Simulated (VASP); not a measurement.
Write the native input for VASP 6.6.1 that does the following.

```yaml
Task: single point
Functional: LDA
Potentials_or_basis: VASP PAW LDA potentials, release 64 (Y_sv, Ge_d, Rh_pv)
Cutoff: 500 eV
k_mesh: 7 × 7 × 7
Occupations: fermi-dirac, width 0.05 eV
Spin: no spin polarisation
Dipole_correction: no
Further_INCAR_settings: ALGO = Normal; EDIFF = 1e-06; NBANDS = 50
```

The structure of Y2GeRh3 lies in POSCAR:

```
Y2GeRh3
1.0
    2.7355224018      1.5793545951      3.8909235600
   -2.7355224018      1.5793545951      3.8909235600
    0.0000000000     -3.1587091902      3.8909235600
Y Ge Rh
2 1 3
Direct
    0.6282134562      0.6282134562      0.6282134562
    0.3717865438      0.3717865438      0.3717865438
    0.0000000000      0.0000000000      0.0000000000
    0.0000000000      0.0000000000      0.5000000000
    0.0000000000      0.5000000000      0.0000000000
    0.5000000000      0.0000000000      0.0000000000
```

One way to write it, as run:

INCAR

```
SYSTEM = Y2GeRh3
PREC = Accurate ; ENCUT = 500
EDIFF = 1E-6 ; ISMEAR = -1
SIGMA = 0.05 ; LREAL = .FALSE.
LASPH = .TRUE. ; NELM = 120
ALGO = Normal ; ISIF = 2
LWAVE = .FALSE. ; LCHARG = .TRUE.
LELF = .TRUE. ; LVHAR = .TRUE.
NBANDS = 50 ; GGA_COMPAT = .FALSE.
```

KPOINTS

```
regular mesh
0
G
  7 7 7
  0 0 0
```

Potentials or basis: VASP PAW LDA potentials, release 64 (Y_sv, Ge_d, Rh_pv).

Command:

```bash
$ cat potpaw_LDA.64/Y_sv/POTCAR potpaw_LDA.64/Ge_d/POTCAR potpaw_LDA.64/Rh_pv/POTCAR > POTCAR
$ mpirun -np 1 vasp_std > vasp.out
```

Results of the run:

The pressure is 0.4 GPa. The largest force is 0.008 eV/Å and the band gap on the k mesh is zero (an odd number of electrons rules out a gap without spin polarisation).

It took 6.2 min on 1 thread of Oxide Virtual Turin-like Processor, on a shared host, peak memory 0.3 GiB.
